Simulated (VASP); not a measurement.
Wanted: the native input for a VASP 6.6.1 run.

```
Task                   : single point
Functional             : PBEsol
Potentials or basis    : VASP PAW PBE potentials, release 64 (Cr_pv)
Cutoff                 : 520 eV
k mesh                 : 24 × 24 × 24
Occupations            : gaussian, width 0.15 eV
Spin                   : no spin polarisation
Dipole correction      : no
Further INCAR settings : ALGO = Fast; EDIFF = 1e-06; NBANDS = 12
```

The structure of Cr lies in POSCAR:

```
Cr
1.0
   -1.5140475000      1.5140475000      1.4779987500
    1.5140475000     -1.5140475000      1.4779987500
    1.5140475000      1.5140475000     -1.4779987500
Cr
1
Direct
    0.0000000000      0.0000000000      0.0000000000
```

This cell differs from its parent crystal: strain +0.050 along x and y, +0.025 along z.

These files were run (other wordings do the same):

INCAR

```
  ALGO = Fast
  EDIFF = 1E-6
  ENCUT = 520
  GGA = PS
  ISIF = 2
  ISMEAR = 0
  LASPH = True
  LCHARG = False
  LREAL = False
  LWAVE = False
  NBANDS = 12
  NELM = 60
  PREC = Accurate
  SIGMA = 0.15
```

KPOINTS

```
k-points
0
Gamma
  24 24 24
```

Potentials or basis: VASP PAW PBE potentials, release 64 (Cr_pv).

Command:

```bash
$ cat potpaw_PBE.64/Cr_pv/POTCAR > POTCAR
$ mpirun -np 1 vasp_std > vasp.out
```

It gave:

- Pressure: -36.3 GPa
- Band gap on the k mesh: zero (band 6 reaches 10.66 eV, above the bottom of band 7 at 8.02 eV)

Caveat: the cell differs from its parent crystal (strain +0.050 along x and y, +0.025 along z); the PAW data sets were made with another functional, which shifts forces and pressure a little; the run has no spin polarisation.

Wall time 89 s on 1 thread of Intel(R) Xeon(R) Platinum 8488C (Sapphire Rapids) (shared host), peak memory 0.24 GiB.
